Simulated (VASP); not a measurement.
SnO, 4 atoms in the cell. The structure is tetragonal, space group P4/nmm (No. 129). The conventional cell has a = 3.723 Å, b = 3.723 Å, c = 4.400 Å, α = 90.00°, β = 90.00°, γ = 90.00°. Sn (site symmetry 4mm) has 4 O at 2.19 Å within 2.9 Å. O (site symmetry -4m2) has 4 Sn at 2.19 Å and 4 O at 2.63 Å within 2.9 Å. 

```yaml
Program: VASP 6.6.1
Task: single point
Functional: PBEsol
Dispersion: D3(BJ)
Potentials_or_basis: VASP PAW PBE potentials, release 64 (Sn_d, O)
Cutoff: 520 eV
k_mesh: 12 × 12 × 10
Occupations: gaussian, width 0.1 eV
Spin: no spin polarisation
Dipole_correction: no
Further_INCAR_settings: ALGO = Normal; EDIFF = 1e-07; NBANDS = 28
```

Potentials or basis: VASP PAW PBE potentials, release 64 (Sn_d, O).

The run is started by

```sh
$ cat potpaw_PBE.64/Sn_d/POTCAR potpaw_PBE.64/O/POTCAR > POTCAR
$ mpirun -np 1 vasp_std > vasp.out
```

Hardware: 1 thread of Intel(R) Xeon(R) 6975P-C (Granite Rapids) (shared host).

Task: How long does it take, and how much memory?

Result: It took 2 min on 1 thread of Intel(R) Xeon(R) 6975P-C (Granite Rapids), with other jobs on the host, peak memory 0.35 GiB. Counts: scf iterations 15, k points 168.
